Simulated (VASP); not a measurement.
Here is a VASP 6.6.1 calculation.

INCAR

```
SYSTEM = LiTiH6O2F6
PREC     = Accurate       ! precision mode
ENCUT    = 520            ! plane-wave cutoff, eV
EDIFF    = 1E-8           ! SCF threshold, eV
ISMEAR   = -1             ! smearing method
SIGMA    = 0.02           ! smearing width, eV
LREAL    = Auto         
LASPH    = .TRUE.         ! aspherical terms in the spheres
NELM     = 150            ! most SCF steps
ALGO     = Normal         ! electronic algorithm
ISIF     = 2              ! what is computed and relaxed
LWAVE    = .FALSE.        ! write WAVECAR
LCHARG   = .FALSE.        ! write CHGCAR
ISPIN    = 2              ! spin polarisation
MAGMOM   = 0 1 0 0 0 0 0 0 0 0 0 0 0 0 0 0 ! initial moments
LORBIT   = 11             ! projections on sites
LMAXMIX  = 4              ! l up to which the mixer works
GGA      = PE             ! functional
LEFG     = .TRUE.       
NBANDS   = 56             ! bands
```

File KPOINTS:

```
regular mesh
0
G
  5 5 4
  0 0 0
```

Contents of POSCAR:

```
LiTiH6O2F6
1.0
    6.1359104610      0.0000000000      0.0000000000
   -3.0679552305      5.3138543346      0.0000000000
    0.0000000000      0.0000000000      5.6151890000
Li Ti H O F
1 1 6 2 6
Direct
    0.0000000000      0.0000000000      0.5000000000
    0.0000000000      0.0000000000      0.0000000000
    0.1859310000      0.4931480000      0.2760630000
    0.5068520000      0.6927830000      0.2760630000
    0.4931480000      0.1859310000      0.7239370000
    0.3072170000      0.8140690000      0.2760630000
    0.6927830000      0.5068520000      0.7239370000
    0.8140690000      0.3072170000      0.7239370000
    0.3333333333      0.6666666667      0.3229850000
    0.6666666667      0.3333333333      0.6770150000
    0.2501020000      0.0118600000      0.2341360000
    0.9881400000      0.2382420000      0.2341360000
    0.0118600000      0.2501020000      0.7658640000
    0.7617580000      0.7498980000      0.2341360000
    0.2382420000      0.9881400000      0.7658640000
    0.7498980000      0.7617580000      0.7658640000
```

Potentials or basis: VASP PAW PBE potentials, release 64 (Li_sv, Ti_sv, H, O, F).

The run is started by

```sh
$ cat potpaw_PBE.64/Li_sv/POTCAR potpaw_PBE.64/Ti_sv/POTCAR potpaw_PBE.64/H/POTCAR potpaw_PBE.64/O/POTCAR potpaw_PBE.64/F/POTCAR > POTCAR
$ mpirun -np 1 vasp_std > vasp.out
```

(1) Estimate the site moments.

(2) What does it give for the band gap on the k mesh?

## Answers

(1) Li -0.00; Ti +0.88; H +0.00; O -0.00; F +0.00 μB.

(2) 0.13 eV (least direct gap 0.21 eV).

Caveat: without QUAD_EFG the Cq values of the log hold for a quadrupole moment of 1 mb, not for the nuclei.

The VASP run behind this (16 atoms in its input) took 9.1 min of wall time on one MPI rank of Intel Xeon Platinum 8488C (Sapphire Rapids). The host was shared, so the time is rough.
